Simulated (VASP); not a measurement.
# ZrTi2B3 in VASP: notebook

ZrTi2B3 is run at these levels: PBE; tasks: single point.

Program: VASP 6.6.1. These are calculated values, not measurements. Logs are shortened: lines on timing, memory, paths and dates and some standing lists are left out, and cuts for length are marked.

### Step 1. The cell of the first run

The typed cell holds 6 atoms: a = 4.950 Å, b = 4.950 Å, c = 3.528 Å, α = 90.00°, β = 90.00°, γ = 120.00°.

The cell was generated, and may not be a known phase.

### Step 2. Single point, PBE

Input file INCAR:

```
SYSTEM = ZrTi2B3
PREC = Accurate
ENCUT = 500
EDIFF = 1E-6
ISMEAR = 0
SIGMA = 0.2
LREAL = .FALSE.
LASPH = .TRUE.
NELM = 120
ALGO = Normal
ISIF = 2
LWAVE = .FALSE.
LCHARG = .FALSE.
GGA = PE
NBANDS = 32
GGA_COMPAT = .FALSE.
```

Input file KPOINTS:

```
Automatic mesh
0
G
  4 4 5
  0 0 0
```

Input file POSCAR:

```
ZrTi2B3
1.0
    4.9504184468      0.0000000030      0.0000000000
   -2.4752092260      4.2871881327      0.0000000000
    0.0000000000      0.0000000000      3.5284350285
Zr Ti B
1 2 3
Direct
    0.0000000000      0.0000000000      0.5315527539
    0.6666666667      0.3333333333      1.0325170095
    0.3333333333      0.6666666667      1.0325170095
    0.5000000000      0.5000000000      0.5323500590
    0.5000000000      0.0000000000      0.5323500590
    0.0000000000      0.5000000000      0.5323500590
```

Potentials or basis: VASP PAW PBE potentials, release 64 (Zr_sv, Ti_sv, B).

Launch:

```bash
> cat potpaw_PBE.64/Zr_sv/POTCAR potpaw_PBE.64/Ti_sv/POTCAR potpaw_PBE.64/B/POTCAR > POTCAR
> mpirun -np 1 vasp_std > vasp.out
```

OUTCAR:

```text
SYSTEM = ZrTi2B3
   PREC = Accurate
   ENCUT = 500
   EDIFF = 1E-6
   ISMEAR = 0
   LREAL = .FALSE.
   LASPH = .TRUE.
   NELM = 120
   ISIF = 2
   GGA = PE

 ion  position               nearest neighbor table
   1  0.000  0.000  0.532-   4 2.48   4 2.48   6 2.48   6 2.48   5 2.48   5 2.48   2 3.36   3 3.36
                             2 3.36   3 3.36   2 3.36   3 3.36   2 3.36   3 3.36   2 3.36   3 3.36
   2  0.667  0.333  0.033-   5 2.27   6 2.27   4 2.27   5 2.27   6 2.27   4 2.27   3 2.86   3 2.86
                             3 2.86   1 3.36   1 3.36   1 3.36   1 3.36   1 3.36   1 3.36
   3  0.333  0.667  0.033-   5 2.27   6 2.27   4 2.27   5 2.27   6 2.27   4 2.27   2 2.86   2 2.86
                             2 2.86   1 3.36   1 3.36   1 3.36   1 3.36   1 3.36   1 3.36
   4  0.500  0.500  0.532-   2 2.27   3 2.27   2 2.27   3 2.27   1 2.48   1 2.48
   5  0.500  0.000  0.532-   2 2.27   3 2.27   2 2.27   3 2.27   1 2.48   1 2.48
   6  0.000  0.500  0.532-   2 2.27   3 2.27   2 2.27   3 2.27   1 2.48   1 2.48

  LATTYP: Found a hexagonal cell.
 ALAT       =     4.9504184468
 C/A-ratio  =     0.7127549047

  Lattice vectors:

 A1 = (   4.9504184468,   0.0000000030,   0.0000000000)
 A2 = (  -2.4752092260,   4.2871881327,   0.0000000000)
 A3 = (   0.0000000000,   0.0000000000,   3.5284350285)

Analysis of symmetry for initial positions (statically):
=====================================================================
 Subroutine PRICEL returns:
 Original cell was already a primitive cell.

 Routine SETGRP: Setting up the symmetry group for a
 hexagonal supercell.

 Subroutine GETGRP returns: Found 12 space group operations
 (whereof 12 operations were pure point group operations)
 out of a pool of 24 trial point group operations.

The static configuration has the point symmetry C_6v.

Analysis of symmetry for dynamics (positions and initial velocities):
=====================================================================
 Subroutine PRICEL returns:
 Original cell was already a primitive cell.

 Routine SETGRP: Setting up the symmetry group for a
 hexagonal supercell.

 Subroutine GETGRP returns: Found 12 space group operations
 (whereof 12 operations were pure point group operations)
 out of a pool of 24 trial point group operations.

The dynamic configuration has the point symmetry C_6v.

 Subroutine INISYM returns: Found 12 space group operations
 (whereof 12 operations are pure point group operations),
 and found     1 'primitive' translations

----------------------------------------------------------------------------------------

                                     Primitive cell

  volume of cell :      74.8853

  direct lattice vectors                    reciprocal lattice vectors
     4.950418447  0.000000003  0.000000000     0.202003126  0.116626559  0.000000000
    -2.475209226  4.287188133  0.000000000    -0.000000000  0.233253118  0.000000000
     0.000000000  0.000000000  3.528435029     0.000000000  0.000000000  0.283411765

  length of vectors
     4.950418447  4.950418447  3.528435029     0.233253118  0.233253118  0.283411765

  position of ions in fractional coordinates (direct lattice)
     0.000000000  0.000000000  0.531552754
     0.666666667  0.333333333  0.032517009
     0.333333333  0.666666667  0.032517009
     0.500000000  0.500000000  0.532350059
     0.500000000  0.000000000  0.532350059
     0.000000000  0.500000000  0.532350059

  ion indices of the primitive-cell ions
   primitive index   ion index
                 1           1
                 2           2
                 3           3
                 4           4
                 5           5
                 6           6

----------------------------------------------------------------------------------------

 KPOINTS: Automatic mesh

Automatic generation of k-mesh.
 Grid dimensions read from file:
 generate k-points for:    4    4    5

 Generating k-lattice:

  Cartesian coordinates                     Fractional coordinates (reciprocal lattice)
     0.050500781  0.029156640  0.000000000     0.250000000  0.000000000  0.000000000
    -0.000000000  0.058313280  0.000000000     0.000000000  0.250000000  0.000000000
     0.000000000  0.000000000  0.056682353     0.000000000  0.000000000  0.200000000

  Length of vectors
     0.058313280  0.058313280  0.056682353

  Shift w.r.t. Gamma in fractional coordinates (k-lattice)
     0.000000000  0.000000000  0.000000000

 Subroutine IBZKPT returns following result:
 ===========================================

 Found     12 irreducible k-points:

 Following reciprocal coordinates:
            Coordinates               Weight
  0.000000  0.000000  0.000000      1.000000
  0.250000  0.000000  0.000000      6.000000
  0.500000  0.000000  0.000000      3.000000
  0.250000  0.250000  0.000000      6.000000
  0.000000  0.000000  0.200000      2.000000
  0.250000  0.000000  0.200000     12.000000
  0.500000  0.000000  0.200000      6.000000
  0.250000  0.250000  0.200000     12.000000
  0.000000  0.000000  0.400000      2.000000
  0.250000  0.000000  0.400000     12.000000
  0.500000  0.000000  0.400000      6.000000
  0.250000  0.250000  0.400000     12.000000
   k-points           NKPTS =     12   k-points in BZ     NKDIM =     12   number of bands    NBANDS=     32
   number of dos      NEDOS =    301   number of ions     NIONS =      6
   total plane-waves  NPLWV =  36288
   dimension x,y,z NGX =    36 NGY =   36 NGZ =   28
   dimension x,y,z NGXF=    72 NGYF=   72 NGZF=   56
   ions per type =               1   2   3
   NGX,Y,Z   is equivalent  to a cutoff of  12.09, 12.09, 13.19 a.u.
   NGXF,Y,Z  is equivalent  to a cutoff of  24.18, 24.18, 26.38 a.u.
 SYSTEM =  ZrTi2B3
   PREC   = accura    normal or accurate (medium, high low for compatibility)
   ISTART =      0    job   : 0-new  1-cont  2-samecut
   ICHARG =      2    charge: 1-file 2-atom 10-const
   ISPIN  =      1    spin polarized calculation?
   LNONCOLLINEAR =      F non collinear calculations
   LSORBIT =      F    spin-orbit coupling
   LASPH  =      T    aspherical Exc in radial PAW
   ENCUT  =  500.0 eV  36.75 Ry    6.06 a.u.   9.03  9.03  6.43*2*pi/ulx,y,z
   NELM   =    120;   NELMIN=  2; NELMDL= -5     # of ELM steps
   EDIFF  = 0.1E-05   stopping-criterion for ELM
   LREAL  =      F    real-space projection
   EDIFFG = 0.1E-04   stopping-criterion for IOM
   NSW    =      0    number of steps for IOM
   IBRION =     -1    ionic relax: 0-MD 1-quasi-New 2-CG
   NFREE  =      0    steps in history (QN), initial steepest desc. (CG)
   ISIF   =      2    stress and relaxation
   ISYM   =      2    0-nonsym 1-usesym 2-fastsym
   POTIM  = 0.5000    time-step for ionic-motion
   TEBEG  =    0.0;   TEEND  =   0.0 temperature during run
   PSTRESS=    0.0 pullay stress
   NELECT =      45.0000    total number of electrons
   NUPDOWN=      -1.0000    fix difference up-down
   EMIN   =  10.00;   EMAX   =-10.00  energy-range for DOS
   EFERMI =   0.00;   METHOD = LEGACY
   ISMEAR =     0;   SIGMA  =   0.20  broadening in eV -4-tet -1-fermi 0-gaus
   EFERMI_NEDOS =   21; number of points for ismear=-14 and -15
   IALGO  =     38    algorithm
   IMIX   =      4    mixing-type and parameters
     AMIX     =   0.40;   BMIX     =  1.00
     AMIX_MAG =   1.60;   BMIX_MAG =  1.00
  volume/ion in A,a.u.               =      12.48        84.23
  Fermi-wavevector in a.u.,A,eV,Ry     =   1.381487  2.610632 25.966806  1.908506
  Thomas-Fermi vector in A             =   2.506267
   LORBIT       =      0    0 simple, 1 ext, 2 COOP (PROOUT), +10 PAW based schemes
   GGA     = PE    functional components
   LHFCALC =     F    Hartree Fock is set to
   AEXX    =    0.0000 exact exchange contribution
   IVDW    =     0    specifies the selected vdW correction
   LEPSILON=     F    determine dielectric tensor
   LRPA    =     F    only Hartree local field effects (RPA)
 non-spin polarized calculation
 Gauss-broadening in eV      SIGMA  =   0.20
  energy-cutoff  :      500.00
  volume of cell :       74.89
 maximum number of plane-waves:      1919
   NGX = 19   NGY = 19   NGZ = 13

 number of electron      45.0000004 magnetization

 Free energy of the ion-electron system (eV)
  ---------------------------------------------------
  ext. energy  EPLUGINS =         0.00000000
  ---------------------------------------------------
  free energy    TOTEN  =       -46.51919806 eV

  energy without entropy =      -46.45078621  energy(sigma->0) =      -46.48499213

 E-fermi :   8.0610     XC(G=0): -11.8092

 val. band max:        7.9823020109   @ k =   0.2500   0.2500   0.0000
 cond. band min:       8.0694527363   @ k =   0.2500   0.0000   0.2000
 fundamental gap:      0.0871507254
 Fermi energy:         8.0610030713

 k-point     1 :       0.0000    0.0000    0.0000
  band No.  band energies     occupation
      1     -48.0040      2.00000
      2     -47.9276      2.00000
      3     -40.3810      2.00000
      4     -24.3711      2.00000
      5     -24.3546      2.00000
      6     -24.3546      2.00000
[... 24 lines left out ...]
     31      11.8612      0.00000
     32      13.2048      0.00000

 k-point     2 :       0.2500    0.0000    0.0000
  band No.  band energies     occupation
      1     -47.9943      2.00000
      2     -47.9374      2.00000
      3     -40.3811      2.00000
      4     -24.3683      2.00000
      5     -24.3590      2.00000
      6     -24.3257      2.00000
[... 24 lines left out ...]
     31      12.6772      0.00000
     32      12.9326      0.00000
[... 313 lines left out ...]
     31      11.7267      0.00000
     32      12.9041      0.00000

 k-point    12 :       0.2500    0.2500    0.4000
  band No.  band energies     occupation
      1     -47.9744      2.00000
      2     -47.9489      2.00000
      3     -40.3688      2.00000
      4     -24.4166      2.00000
      5     -24.3838      2.00000
      6     -24.3789      2.00000
[... 24 lines left out ...]
     31      12.4033      0.00000
     32      12.9766      0.00000

------------------------ aborting loop because EDIFF is reached ----------------------------------------

  FORCE on cell =-STRESS in cart. coord.  units (eV):
  Direction    XX          YY          ZZ          XY          YZ          ZX
  --------------------------------------------------------------------------------------
  -------------------------------------------------------------------------------------
  Total        0.1245086      0.1245086      0.2397001     -0.0000000      0.0000000      0.0000000
  in kB        2.6638720      2.6638720      5.1284031     -0.0000000      0.0000000      0.0000000
  external PRESSURE =       3.4853824 kB  Pullay stress =       0.0000000 kB

 VOLUME and BASIS-vectors are now :
 -----------------------------------------------------------------------------
  energy-cutoff  :      500.00
  volume of cell :       74.89
      direct lattice vectors                 reciprocal lattice vectors
     4.950418447  0.000000003  0.000000000     0.202003126  0.116626559  0.000000000
    -2.475209226  4.287188133  0.000000000    -0.000000000  0.233253118  0.000000000
     0.000000000  0.000000000  3.528435029     0.000000000  0.000000000  0.283411765

 POSITION                                       TOTAL-FORCE (eV/Angst)
 -----------------------------------------------------------------------------------
      0.00000      0.00000      1.87555         0.000000     -0.000000      0.006727
      2.47521      1.42906      0.11473        -0.000000     -0.000000     -0.008324
     -0.00000      2.85813      0.11473         0.000000      0.000000     -0.008324
      1.23760      2.14359      1.87836         0.000000     -0.000000      0.003307
      2.47521      0.00000      1.87836        -0.000000     -0.000000      0.003307
     -1.23760      2.14359      1.87836         0.000000      0.000000      0.003307
 -----------------------------------------------------------------------------------
    total drift:                               -0.000000     -0.000000      0.000130

  FREE ENERGIE OF THE ION-ELECTRON SYSTEM (eV)
  ---------------------------------------------------
  free  energy   TOTEN  =       -46.5191980597 eV

  energy  without entropy=      -46.4507862084  energy(sigma->0) =      -46.48499213
```

Run time: 30 s. Hardware: 1 thread of Intel Xeon (Emerald Rapids), shared host; peak memory 0.19 GiB.

Results:

| Property | Result |
| --- | --- |
| Free energy | -46.5192 eV |
| Pressure | 0.3 GPa |
| Largest force | 0.008 eV/Å |
| Band gap on the k mesh | zero (an odd number of electrons rules out a gap without spin polarisation) |

Forces on the atoms (eV/Å):
```
Zr   0.000  0.000  0.007
Ti   0.000  0.000 -0.008
Ti   0.000  0.000 -0.008
B    0.000  0.000  0.003
B    0.000  0.000  0.003
B    0.000  0.000  0.003
```

Stress tensor (GPa, compression positive):
```
0.27 0.00 0.00
0.00 0.27 0.00
0.00 0.00 0.51
```

Caveat: the k points lie up to 0.37 Å⁻¹ apart, too coarse for converged energies and pressures of a metal; an odd number of electrons without spin polarisation forces a metal; a magnetic or distorted state may lie lower.

### Step 3. Single point, PBE

This run uses another cell than the first one, of 12.60 Å³/atom.

Input file INCAR:

```
SYSTEM = ZrTi2B3
  PREC = Accurate
  ENCUT = 500
  EDIFF = 1E-6
  ISMEAR = 0
  SIGMA = 0.2
  LREAL = .False.
  LASPH = .True.
  NELM = 120
  ALGO = Normal
  ISIF = 2
  LWAVE = .False.
  LCHARG = .False.
  GGA = PE
  NBANDS = 32
  GGA_COMPAT = .False.
```

Input file KPOINTS:

```
Automatic mesh
0
Gamma
  4 4 6
  0 0 0
```

Input file POSCAR:

```
ZrTi2B3
1.0
    2.5215094890     -4.3674409671      0.0255082083
    2.5215094890      4.3674409671      0.0255082083
   -0.0313045710      0.0000000000      3.4308764193
Zr Ti B
1 2 3
Direct
    0.0000000000      0.0000000000      0.0000000000
    0.6666732686      0.3333267314      0.0000000000
    0.3333267314      0.6666732686      0.0000000000
    0.0000000000      0.5000000000      0.5000000000
    0.5000000000      0.0000000000      0.5000000000
    0.5000000000      0.5000000000      0.5000000000
```

Potentials or basis: VASP PAW PBE potentials, release 64 (Zr_sv, Ti_sv, B).

Launch:

```bash
> cat potpaw_PBE.64/Zr_sv/POTCAR potpaw_PBE.64/Ti_sv/POTCAR potpaw_PBE.64/B/POTCAR > POTCAR
> mpirun -np 1 vasp_std > vasp.out
```

It took 94 s on 1 thread of Intel Xeon (Emerald Rapids), shared host; peak memory 0.24 GiB.

It converged, with:

```
Free energy            : -43.9787 eV
Pressure               : 0.0 GPa
Band gap on the k mesh : zero (an odd number of electrons rules out a gap without spin polarisation)
```

Stress tensor (GPa, compression positive):
```
-0.07  0.00 -0.10
 0.00 -0.07  0.00
-0.10  0.00  0.21
```

Levels at points of the mesh, in eV from the Fermi level:
```
           k point  band 20  band 21  band 22  band 23  band 24  band 25
(0.00, 0.00, 0.00)    -1.35    -1.35    -0.66     0.46     1.05     1.05
(0.50, 0.00, 0.00)    -1.16    -1.15    -1.03    -0.86    -0.59     2.15
(0.50, 0.50, 0.00)    -1.16    -1.15    -1.03    -0.86    -0.59     2.15
(0.00, 0.00, 0.50)    -1.95    -1.95     0.77     0.78     1.26     1.26
(0.50, 0.00, 0.50)    -1.32    -0.58    -0.41    -0.19     0.36     1.54
(0.50, 0.50, 0.50)    -1.32    -0.58    -0.41    -0.19     0.36     1.54
```

Caveat: an odd number of electrons without spin polarisation forces a metal; a magnetic or distorted state may lie lower.

### Step 4. Single point, PBE

This run uses another cell than the first one, of 13.27 Å³/atom.

Input file INCAR:

```
SYSTEM = ZrTi2B3
ALGO = Normal
EDIFF = 1E-6
ENCUT = 500
GGA = PE
GGA_COMPAT = .FALSE.
ISIF = 2
ISMEAR = 0
LASPH = .TRUE.
LCHARG = .FALSE.
LREAL = .FALSE.
LWAVE = .FALSE.
NBANDS = 32
NELM = 120
PREC = Accurate
SIGMA = 0.2
```

Input file KPOINTS:

```
k-points
0
G
  5 5 3
  0 0 0
```

Input file POSCAR:

```
ZrTi2B3
1.0
    3.0729439016      0.0000000000      0.0000000000
   -1.5364719508      2.6612474832      0.0000000000
    0.0000000000      0.0000000000      9.7366336558
Zr Ti B
1 2 3
Direct
    0.0000000000      0.0000000000      0.5000000000
    0.0000000000      0.0000000000      0.7903695251
    0.0000000000      0.0000000000      0.2096304749
    0.3333333333      0.6666666667      0.0000000000
    0.6666666667      0.3333333333      0.0000000000
    0.0000000000      0.0000000000      0.0000000000
```

Launch:

```bash
> cat potpaw_PBE.64/Zr_sv/POTCAR potpaw_PBE.64/Ti_sv/POTCAR potpaw_PBE.64/B/POTCAR > POTCAR
> mpirun -np 1 vasp_std > vasp.out
```

It took 27 s on 1 thread of Intel Xeon 8481C, shared host; peak memory 0.2 GiB.

Results (log left out):

- Free energy: -42.0735 eV
- Pressure: 0.2 GPa
- Largest force: 0.019 eV/Å
- Band gap on the k mesh: zero (an odd number of electrons rules out a gap without spin polarisation)

Forces on the atoms (eV/Å):
```
Zr   0.000  0.000  0.000
Ti   0.000  0.000 -0.019
Ti   0.000  0.000  0.019
B    0.000  0.000  0.000
B    0.000  0.000  0.000
B    0.000  0.000  0.000
```

Levels at points of the mesh, in eV from the Fermi level:
| k point | band 19 | band 20 | band 21 | band 22 | band 23 | band 24 | band 25 | band 26 |
| --- | --- | --- | --- | --- | --- | --- | --- | --- |
| (0.00, 0.00, 0.00) | -3.57 | -2.58 | -2.45 | -1.44 | -0.56 | 0.83 | 0.83 | 1.06 |

Caveat: the k points lie up to 0.47 Å⁻¹ apart, too coarse for converged energies and pressures of a metal; an odd number of electrons without spin polarisation forces a metal; a magnetic or distorted state may lie lower.

(Part 1 of 2 ends here.)

The gap in the log of VASP goes by the Fermi energy; the results here count the filled bands.